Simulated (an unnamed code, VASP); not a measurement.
# ZnO: VASP beside the unnamed code

The input POSCAR:

```
ZnO
1.0
    3.2796038170     -0.0000002924      0.0000000000
   -1.6398016552      2.8402203661      0.0000000000
    0.0000000000      0.0000000000      5.2887535928
Zn O
2 2
Direct
    0.6666666667      0.3333333333      0.5003055084
    0.3333333333      0.6666666667      0.0003055084
    0.6666666667      0.3333333333      0.8800044916
    0.3333333333      0.6666666667      0.3800044916
```

INCAR.step1

```
SYSTEM = ZnO
  PREC = Accurate
  ENCUT = 660
  ISMEAR = 0
  SIGMA = 0.02
  LREAL = .False.
  LASPH = .True.
  NELM = 120
  GGA = PE
  ALGO = Normal
  EDIFF = 1E-5
  LWAVE = .True.
  LCHARG = .False.
  GGA_COMPAT = .False.
  IBRION = 2
  ISIF = 3
  EDIFFG = -0.005
  NELMIN = 4
  NSW = 100
```

The input INCAR.step2:

```
SYSTEM = ZnO
  PREC = Accurate
  ENCUT = 660
  EDIFF = 1E-7
  ISMEAR = 0
  SIGMA = 0.02
  LREAL = .False.
  LASPH = .True.
  NELM = 120
  ALGO = Normal
  ISIF = 3
  LWAVE = .False.
  LCHARG = .False.
  METAGGA = R2SCAN
  LMIXTAU = .True.
  IBRION = 2
  NSW = 70
  EDIFFG = -0.02
  ISTART = 1
  GGA_COMPAT = .False.
  NELMIN = 4
```

Contents of KPOINTS:

```
regular mesh
0
Gamma
  9 9 6
  0 0 0
```

Input for the unnamed code:

```yaml
crystal:
  lattice:
    - [3.279603817, -2.924e-07, 0.0]
    - [-1.6398016552, 2.8402203661, 0.0]
    - [0.0, 0.0, 5.2887535928]
  atoms:
    - { symbol: Zn, position: [0.6666666667, 0.3333333333, 0.5003055084] }
    - { symbol: Zn, position: [0.3333333333, 0.6666666667, 0.0003055084] }
    - { symbol: O, position: [0.6666666667, 0.3333333333, 0.8800044916] }
    - { symbol: O, position: [0.3333333333, 0.6666666667, 0.3800044916] }
basis:
  ecutwfc: 500
kpoints:
  mp_grid: { grid: [9, 9, 6] }
hamiltonian:
  xc: r2scan
scf:
  occupations: { method: gaussian, width: 0.02 }
output:
  forces: true
  stress: true
  eigenvalues: true
relax:
  adjacent_minimum: "off"
  f_tol: 0.02
  max_steps: 50
  cell: { stress_tol: 0.1 }
```

Alike in both runs: task relaxation of cell and atoms; functional r2SCAN; k mesh 9 × 9 × 6; occupations gaussian, width 0.02 eV; no spin polarisation.

|  | VASP | unnamed code |
| --- | --- | --- |
| version | VASP 6.6.1 | unnamed code |
| potentials or method | VASP PAW PBE potentials, release 64 (Zn, O) | scalar-relativistic, plane waves, PAW |
| plane-wave cutoff (eV) | 660 | 500 |
| valence electrons in the cell | 36 | 36 |

```tsv
	VASP	unnamed code	unnamed code less VASP
gap on the k mesh at the Fermi level, each at its own relaxed structure (eV)	1.23	1.24	+0.007
relaxed volume (Å³/atom)	11.85	11.81	-0.037
relaxed length of the cell vector where the two differ most in proportion (Å)	5.219	5.209	-0.0096
```

VASP's potentials were made for PBE, not for r2SCAN.

How long it took:

- unnamed code: 71 s of wall time on 1 thread of an Arm Neoverse V1, started by `dft run input.yaml --threads 1 --pin off --max-ram 2560MiB --backend cpu --events-out ev --progress --plain --runs-dir out`.

Each time is that of a single run on a shared host, so it is rough. The unnamed code's time covers its whole relaxation, of 5 steps. The unnamed code was a development build. These times show the scale of the cost.
